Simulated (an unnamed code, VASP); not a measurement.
# One calculation of Hf, two programs

Contents of POSCAR:

```
Hf
1.0
   -1.8050000000      1.8050000000      1.8952500000
    1.8050000000     -1.8050000000      1.8952500000
    1.8050000000      1.8050000000     -1.8952500000
Hf
1
Direct
    0.0000000000      0.0000000000      0.0000000000
```

Contents of INCAR.step1:

```
PREC = Accurate
ENCUT = 520
ISMEAR = 0
SIGMA = 0.15
LREAL = F
LASPH = T
NELM = 80
NBANDS = 11
GGA = PE
ALGO = Normal
EDIFF = 1E-4
LWAVE = T
LCHARG = F
```

Contents of INCAR.step2:

```
PREC = Accurate
ENCUT = 520
EDIFF = 1E-6
ISMEAR = 0
SIGMA = 0.15
LREAL = F
LASPH = T
NELM = 80
ALGO = Normal
ISIF = 2
LWAVE = F
LCHARG = F
METAGGA = R2SCAN
LMIXTAU = T
NBANDS = 11
ISTART = 1
```

Contents of KPOINTS:

```
Automatic mesh
0
Gamma
  18 18 18
```

Input for the unnamed code:

```yaml
crystal:
  lattice:
    - [-1.805, 1.805, 1.89525]
    - [1.805, -1.805, 1.89525]
    - [1.805, 1.805, -1.89525]
  atoms:
    - { symbol: Hf, position: [0.0, 0.0, 0.0] }
basis:
  ecutwfc: 500
kpoints:
  mp_grid: { grid: [18, 18, 18] }
hamiltonian:
  xc: r2scan
scf:
  occupations: { method: gaussian, width: 0.15 }
output:
  forces: true
  stress: true
  eigenvalues: true
```

Change from the starting cell: strain +0.000 along x and y, +0.050 along z, atoms carried along.

Alike in both runs: task single point; functional r2SCAN; k mesh 18 × 18 × 18; occupations gaussian, width 0.15 eV; no spin polarisation.

```csv
,VASP,unnamed code
version,VASP 6.6.1,unnamed code
potentials or method,"VASP PAW PBE potentials, release 64 (Hf_pv)","scalar-relativistic, plane waves, PAW"
plane-wave cutoff (eV),520,500
valence electrons in the cell,10,26
```

The unnamed code gave:

| Property | Result |
| --- | --- |
| gap on the k mesh at the Fermi level (eV) | none |
| pressure (GPa) | -9.0 |
| traceless stress, the component that is largest in VASP (GPa) | 2.04 |

Task: What did VASP give for the same quantities?

Result: gap on the k mesh at the Fermi level (eV): none; pressure (GPa): -9.5; traceless stress, the component that is largest in VASP (GPa): 2.11.

VASP's potentials were made for PBE, not for r2SCAN. A gap of «none» marks a metal or a gap that the smearing closes. With one functional, cell and mesh, what is left measures potentials, basis and numerics. VASP's potentials hold 10 valence electrons a cell and the unnamed code's 26, so a difference there can come from the potentials and not from the codes.

Neither program's run includes spin-orbit coupling.

Time and hardware:

|  | unnamed code | VASP |
| --- | --- | --- |
| wall time | 25 s | not given |
| run on | 1 thread | 1 core |
| processor | Arm Neoverse V1 | Intel Xeon Platinum 8259CL (Skylake/Cascade Lake) |
| launch command | `dft run input.yaml --threads 1 --pin off --max-ram 2560MiB --backend cpu --events-out ev --progress --plain --runs-dir out` | `mpirun -np 1 vasp_std > vasp.out` |

Each time is that of a single run on a shared host, so it is rough. A run may also have computed things that aren't shown. The unnamed code was a development build.
